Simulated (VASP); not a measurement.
Input of a VASP 6.6.1 run:

The input INCAR:

```
SYSTEM = InAsH2
  PREC = Accurate
  ENCUT = 400
  EDIFF = 1E-6
  ISMEAR = 0
  SIGMA = 0.05
  LREAL = .False.
  LASPH = .True.
  NELM = 120
  ALGO = Normal
  ISIF = 2
  LWAVE = .False.
  LCHARG = .True.
  LDIPOL = .True.
  IDIPOL = 3
  DIPOL = 0.5 0.5 0.279
  GGA = PE
  IVDW = 12
  LELF = .True.
  LVHAR = .True.
  LVACPOTAV = .True.
  NBANDS = 18
  GGA_COMPAT = .False.
  NELMDL = -8
```

KPOINTS

```
Automatic mesh
0
Gamma
  6 6 1
  0 0 0
```

File POSCAR:

```
InAsH2
1.0
    4.3353547912      0.0000000000      0.0000000000
   -2.1676773956      3.7545273836      0.0000000000
    0.0000000000      0.0000000000     18.6695326066
In As H
1 1 2
Direct
    0.3333333333      0.6666666667      0.2501151317
    0.6666666667      0.3333333333      0.2142528195
   -0.2922482844      0.0000000000      0.3256392506
    0.2922482844      0.0000000000      0.3256392506
```

Potentials or basis: VASP PAW PBE potentials, release 64 (In_d, As, H).

Launch:

```sh
$ cat potpaw_PBE.64/In_d/POTCAR potpaw_PBE.64/As/POTCAR potpaw_PBE.64/H/POTCAR > POTCAR
$ mpirun -np 1 vasp_std > vasp.out
```

Question: Estimate the dispersion energy per atom.

Answer: -0.098 eV.

Question: Predict the band gap on the k mesh.

Answer: Zero (bands 10 and 11 overlap by 0.01 eV).

Forces on the atoms (eV/Å):
```
In   0.000  0.089  1.066
As   0.000  0.531 -0.896
H   -0.049 -0.310 -0.085
H    0.049 -0.310 -0.085
```

Caveat: spin-orbit coupling is left out, which moves the levels of the heavy elements.

Run time: the PBE+D3(BJ) single point behind this (4 atoms in its input) took 70 s of wall time on one MPI rank of Intel Xeon (Emerald Rapids). The host was shared with other jobs.
